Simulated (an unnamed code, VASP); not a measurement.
One calculation of MgZn2TeSe2, two programs

Contents of INCAR:

```
ALGO = Normal ; EDIFF = 1E-6
EDIFFG = -0.04 ; ENCUT = 600
GGA = PE ; IBRION = 2
ISIF = 3 ; ISMEAR = 0
LASPH = True ; LCHARG = False
LREAL = False ; LWAVE = False
NELM = 60 ; NSW = 90
PREC = Accurate ; SIGMA = 0.1
```

The input KPOINTS:

```
k-points
0
Gamma
  4 4 4
```

The input POSCAR:

```
MgZn2TeSe2
1.0
    4.5608974400      0.0000000000      0.0000000000
    0.0000000000      4.5608974400      0.0000000000
    0.0000000000      0.0000000000      6.0462812800
Mg Zn Te Se
1 2 1 2
Direct
    0.0000000000      0.0000000000      0.5000000000
    0.0000000000      0.5000000000      0.0000000000
    0.5000000000      0.0000000000      0.0000000000
    0.0000000000      0.0000000000      0.0000000000
    0.5000000000      0.5000000000      0.2710129900
    0.5000000000      0.5000000000      0.7289870100
```

Input for the unnamed code:

```yaml
crystal:
  lattice:
    - [4.56089744, 0.0, 0.0]
    - [0.0, 4.56089744, 0.0]
    - [0.0, 0.0, 6.04628128]
  atoms:
    - { symbol: Mg, position: [0.0, 0.0, 0.5] }
    - { symbol: Zn, position: [0.0, 0.5, 0.0] }
    - { symbol: Zn, position: [0.5, 0.0, 0.0] }
    - { symbol: Te, position: [0.0, 0.0, 0.0] }
    - { symbol: Se, position: [0.5, 0.5, 0.27101299] }
    - { symbol: Se, position: [0.5, 0.5, 0.72898701] }
basis:
  ecutwfc: 420
kpoints:
  mp_grid: { grid: [4, 4, 4] }
hamiltonian:
  xc: pbe
scf:
  occupations: { method: gaussian, width: 0.1 }
  lower_state_search: "off"
output:
  forces: true
  stress: true
  eigenvalues: true
relax:
  adjacent_minimum: "off"
  f_tol: 0.04
  max_steps: 70
  cell: { stress_tol: 0.4 }
```

Change from the starting cell: species swapped into the YCr2Si2C type (P4/mmm, No. 123).

Alike in both runs: task relaxation of cell and atoms; functional PBE; k mesh 4 × 4 × 4; occupations gaussian, width 0.1 eV; no spin polarisation.

|  | VASP | unnamed code |
| --- | --- | --- |
| version | VASP 6.6.1 | unnamed code |
| potentials or method | VASP PAW PBE potentials, release 64 (Mg, Zn, Te, Se) | scalar-relativistic, plane waves, PAW |
| plane-wave cutoff (eV) | 600 | 420 |
| valence electrons in the cell | 44 | 82 |

```csv
,VASP,unnamed code,unnamed code less VASP
"gap on the k mesh at the Fermi level, each at its own relaxed structure (eV)",none,none,-
relaxed volume (Å³/atom),26.01,26.01,+0.002
relaxed length of the cell vector where the two differ most in proportion (Å),5.596,5.592,-0.0040
```

A gap of «none» marks a metal or a gap that the smearing closes. VASP's potentials hold 44 valence electrons a cell and the unnamed code's 82, so a difference there can come from the potentials and not from the codes.

Neither program's run includes spin-orbit coupling. Noted on VASP's run: the volume moved by over 15 %.

Time and hardware:

|  | unnamed code | VASP |
| --- | --- | --- |
| wall time | 103 s | not given |
| run on | 1 thread | 1 core |
| processor | Intel Xeon Platinum 8375C (Ice Lake) | Intel Xeon Platinum 8488C (Sapphire Rapids) |
| launch command | `dft run input.yaml --threads 1 --pin off --max-ram 2560MiB --backend cpu --events-out ev --progress --plain --runs-dir out` | `mpirun -np 1 vasp_std > vasp.out` |

Each time is that of a single run on a shared host, so it is rough. The unnamed code's time covers its whole relaxation, of 9 steps. The unnamed code was a development build. These times show the scale of the cost.
